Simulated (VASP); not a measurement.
# Be4C (P4/mmm) in VASP: single point with PBE

Aim: the single point of Be4C with PBE.

All numbers are computed with VASP 6.6.1; they aren't measurements. Logs are shortened: lines on timing, memory, paths and dates and some standing lists are left out, and cuts for length are marked.

## Step 1: The cell of the first run

Symmetry: P4/mmm, No. 123, tetragonal system. Conventional cell: a = 2.998 Å, b = 2.998 Å, c = 4.240 Å, α = 90.00°, β = 90.00°, γ = 90.00°. Be (site symmetry 2mm) has 2 C at 1.84 Å and 6 Be at 2.12 Å within 2.4 Å. Within 2.4 Å of C (site symmetry 4/mmm) lie 8 Be at 1.84 Å.

## Step 2: Single point, PBE, collinear spin (atoms taken out)

INCAR reads:

```
ALGO = Normal ; EDIFF = 1E-6
ENCUT = 600 ; GGA = PE
GGA_COMPAT = False ; ISIF = 2
ISMEAR = 0 ; ISPIN = 2
LASPH = True ; LCHARG = True
LELF = True ; LORBIT = 11
LREAL = False ; LVHAR = True
LWAVE = False ; MAGMOM = 0 0 0 0 1
NBANDS = 18 ; NELM = 200
PREC = Accurate ; SIGMA = 0.1
```

KPOINTS reads:

```
k-points
0
Gamma
  6 6 4
```

POSCAR reads:

```
Be4C
1.0
    2.9981754500      0.0000000000      0.0000000000
    0.0000000000      2.9981754500      0.0000000000
    0.0000000000      0.0000000000      4.2400603800
Be C
4 1
Direct
    0.5000000000      0.0000000000      0.2500000000
    0.0000000000      0.5000000000      0.7500000000
    0.5000000000      0.0000000000      0.7500000000
    0.0000000000      0.5000000000      0.2500000000
    0.0000000000      0.0000000000      0.0000000000
```

Potentials or basis: VASP PAW PBE potentials, release 64 (Be, C).

Run with:

```bash
$ cat potpaw_PBE.64/Be/POTCAR potpaw_PBE.64/C/POTCAR > POTCAR
$ mpirun -np 1 vasp_std > vasp.out
```

OUTCAR:

```text
EDIFF = 1E-6
   ENCUT = 600
   GGA = PE
   ISIF = 2
   ISMEAR = 0
   ISPIN = 2
   LASPH = True
   LORBIT = 11
   LREAL = False
   NELM = 200
   PREC = Accurate

 ion  position               nearest neighbor table
   1  0.500  0.000  0.250-   5 1.84   5 1.84   3 2.12   3 2.12   4 2.12   4 2.12   4 2.12   4 2.12

   2  0.000  0.500  0.750-   5 1.84   5 1.84   4 2.12   4 2.12   3 2.12   3 2.12   3 2.12   3 2.12

   3  0.500  0.000  0.750-   5 1.84   5 1.84   1 2.12   1 2.12   2 2.12   2 2.12   2 2.12   2 2.12

   4  0.000  0.500  0.250-   5 1.84   5 1.84   2 2.12   2 2.12   1 2.12   1 2.12   1 2.12   1 2.12

   5  0.000  0.000  0.000-   1 1.84   2 1.84   3 1.84   4 1.84   2 1.84   4 1.84   1 1.84   3 1.84

  LATTYP: Found a simple tetragonal cell.
 ALAT       =     2.9981754500
 C/A-ratio  =     1.4142135611

  Lattice vectors:

 A1 = (   2.9981754500,   0.0000000000,   0.0000000000)
 A2 = (   0.0000000000,   2.9981754500,   0.0000000000)
 A3 = (   0.0000000000,   0.0000000000,   4.2400603800)

Analysis of symmetry for initial positions (statically):
=====================================================================
 Subroutine PRICEL returns:
 Original cell was already a primitive cell.

 Routine SETGRP: Setting up the symmetry group for a
 simple tetragonal supercell.

 Subroutine GETGRP returns: Found 16 space group operations
 (whereof 16 operations were pure point group operations)
 out of a pool of 16 trial point group operations.

The static configuration has the point symmetry D_4h.

Analysis of symmetry for dynamics (positions and initial velocities):
=====================================================================
 Subroutine PRICEL returns:
 Original cell was already a primitive cell.

 Routine SETGRP: Setting up the symmetry group for a
 simple tetragonal supercell.

 Subroutine GETGRP returns: Found 16 space group operations
 (whereof 16 operations were pure point group operations)
 out of a pool of 16 trial point group operations.

The dynamic configuration has the point symmetry D_4h.

Analysis of structural, dynamic, and magnetic symmetry:
=====================================================================
 Subroutine PRICEL returns:
 Original cell was already a primitive cell.

 Routine SETGRP: Setting up the symmetry group for a
 simple tetragonal supercell.

[... 133 lines left out ...]
  Thomas-Fermi vector in A             =   2.250300
   LORBIT       =     11    0 simple, 1 ext, 2 COOP (PROOUT), +10 PAW based schemes
   GGA     = PE    functional components
   LHFCALC =     F    Hartree Fock is set to
   AEXX    =    0.0000 exact exchange contribution
   IVDW    =     0    specifies the selected vdW correction
   LEPSILON=     F    determine dielectric tensor
   LRPA    =     F    only Hartree local field effects (RPA)
 spin polarized calculation
 Gauss-broadening in eV      SIGMA  =   0.10
  energy-cutoff  :      600.00
  volume of cell :       38.11
 maximum number of plane-waves:      1296
 NGX is ok and might be reduce to    24

 number of electron      12.0000001 magnetization       0.0029499

 Free energy of the ion-electron system (eV)
  ---------------------------------------------------
  ext. energy  EPLUGINS =         0.00000000
  ---------------------------------------------------
  free energy    TOTEN  =       -22.12701978 eV

  energy without entropy =      -22.11815738  energy(sigma->0) =      -22.12258858

 E-fermi :   7.3923     XC(G=0): -10.8653

 val. band max:        7.3893995208   @ k =   0.5000   0.1667   0.2500
 cond. band min:       7.3928199528   @ k =   0.5000   0.1667   0.2500
 fundamental gap:      0.0034204320
 Fermi energy:         7.3922815052

 spin component 1

 k-point     1 :       0.0000    0.0000    0.0000
  band No.  band energies     occupation
      1      -7.9320      1.00000
      2       0.2864      1.00000
      3       1.0673      1.00000
      4       2.7783      1.00000
      5       2.7783      1.00000
      6       9.1842      0.00000
[... 493 lines left out ...]
     17      22.0551      0.00000
     18      23.0604      0.00000

 [... further k-points ...]

 spin component 2

 k-point     1 :       0.0000    0.0000    0.0000
  band No.  band energies     occupation
      1      -7.9313      1.00000
      2       0.2870      1.00000
      3       1.0684      1.00000
      4       2.7790      1.00000
      5       2.7790      1.00000
      6       9.1866      0.00000
[... 493 lines left out ...]
     17      22.0559      0.00000
     18      23.0630      0.00000

 [... further k-points ...]
[... 5 lines left out ...]
  --------------------------------------------------------------------------------------
  -------------------------------------------------------------------------------------
  Total        2.8190694      2.8190694      2.1722824      0.0000000      0.0000000     -0.0000000
  in kB      118.5032401    118.5032401     91.3147067      0.0000000      0.0000000     -0.0000000
  external PRESSURE =     109.4403956 kB  Pullay stress =       0.0000000 kB

 VOLUME and BASIS-vectors are now :
 -----------------------------------------------------------------------------
  energy-cutoff  :      600.00
  volume of cell :       38.11
      direct lattice vectors                 reciprocal lattice vectors
     2.998175450  0.000000000  0.000000000     0.333536184  0.000000000  0.000000000
     0.000000000  2.998175450  0.000000000     0.000000000  0.333536184  0.000000000
     0.000000000  0.000000000  4.240060380     0.000000000  0.000000000  0.235845698

 POSITION                                       TOTAL-FORCE (eV/Angst)
 -----------------------------------------------------------------------------------
      1.49909      0.00000      1.06002        -0.000000     -0.000000      0.179848
      0.00000      1.49909      3.18005         0.000000     -0.000000     -0.179848
      1.49909      0.00000      3.18005         0.000000      0.000000     -0.179848
      0.00000      1.49909      1.06002         0.000000     -0.000000      0.179848
      0.00000      0.00000      0.00000         0.000000     -0.000000      0.000000
 -----------------------------------------------------------------------------------
    total drift:                               -0.000000     -0.000000      0.000000

  FREE ENERGIE OF THE ION-ELECTRON SYSTEM (eV)
  ---------------------------------------------------
  free  energy   TOTEN  =       -22.1270197849 eV

  energy  without entropy=      -22.1181573766  energy(sigma->0) =      -22.12258858

 total charge

# of ion       s       p       d       tot
------------------------------------------
    1        0.456   0.770   0.000   1.226
    2        0.456   0.770   0.000   1.226
    3        0.456   0.770   0.000   1.226
    4        0.456   0.770   0.000   1.226
    5        0.829   1.677   0.000   2.506
--------------------------------------------------
tot          2.654   4.756   0.000   7.409

 magnetization (x)

# of ion       s       p       d       tot
------------------------------------------
    1        0.000   0.000   0.000   0.000
    2        0.000   0.000   0.000   0.000
    3        0.000   0.000   0.000   0.000
    4        0.000   0.000   0.000   0.000
    5        0.000  -0.000   0.000  -0.000
--------------------------------------------------
tot          0.000   0.001   0.000   0.002
```

OSZICAR:

```text
N       E                     dE             d eps       ncg     rms          rms(c)
DAV:   1     0.150365099445E+02    0.15037E+02   -0.52734E+03  2160   0.628E+02
DAV:   2    -0.214537937704E+02   -0.36490E+02   -0.33536E+02  2966   0.134E+02
DAV:   3    -0.232160431749E+02   -0.17622E+01   -0.17384E+01  2874   0.216E+01
[... 12 lines left out ...]
DAV:  16    -0.221270096971E+02   -0.21355E-05   -0.53233E-06  2450   0.867E-03    0.235E-03
DAV:  17    -0.221270144205E+02   -0.47234E-05   -0.41473E-05  2272   0.232E-02    0.170E-03
DAV:  18    -0.221270183692E+02   -0.39487E-05   -0.90408E-05  2376   0.346E-02    0.797E-04
DAV:  19    -0.221270195102E+02   -0.11410E-05   -0.24223E-05  2692   0.198E-02    0.722E-04
DAV:  20    -0.221270197849E+02   -0.27475E-06   -0.35647E-06  2424   0.801E-03
   1 F= -.22127020E+02 E0= -.22122589E+02  d E =-.886241E-02  mag=     0.0001
```

stdout:

```text
POSCAR found type information on POSCAR BeC
 POSCAR found :  2 types and       5 ions
 scaLAPACK will be used
 LDA part: xc-table for (Slater+PW92), standard interpolation
 POSCAR, INCAR and KPOINTS ok, starting setup
 FFT: planning ... GRIDC
 FFT: planning ... GRID_SOFT
 FFT: planning ... GRID
 WAVECAR not read
 entering main loop
```

Run time: 97 s. Hardware: 1 thread of Intel Xeon 8481C, shared host; peak memory 0.18 GiB.

What came out:

| Quantity | Value |
| --- | --- |
| Free energy | -22.1270 eV |
| Pressure | 10.9 GPa |
| Largest force | 0.180 eV/Å |
| Band gap on the k mesh | zero (filled and empty bands overlap) |
| Net moment | 0.00 μB per cell |
| Valence electrons inside the program's atomic spheres | Be 1.23; C 2.51 |

Forces in eV/Å, atoms in the order of the input:
```
Be   0.000  0.000  0.180
Be   0.000  0.000 -0.180
Be   0.000  0.000 -0.180
Be   0.000  0.000  0.180
C    0.000  0.000  0.000
```

Caveat: the k points lie up to 0.37 Å⁻¹ apart, too coarse for converged energies and pressures of a metal; the cell differs from its parent crystal (atoms taken out).
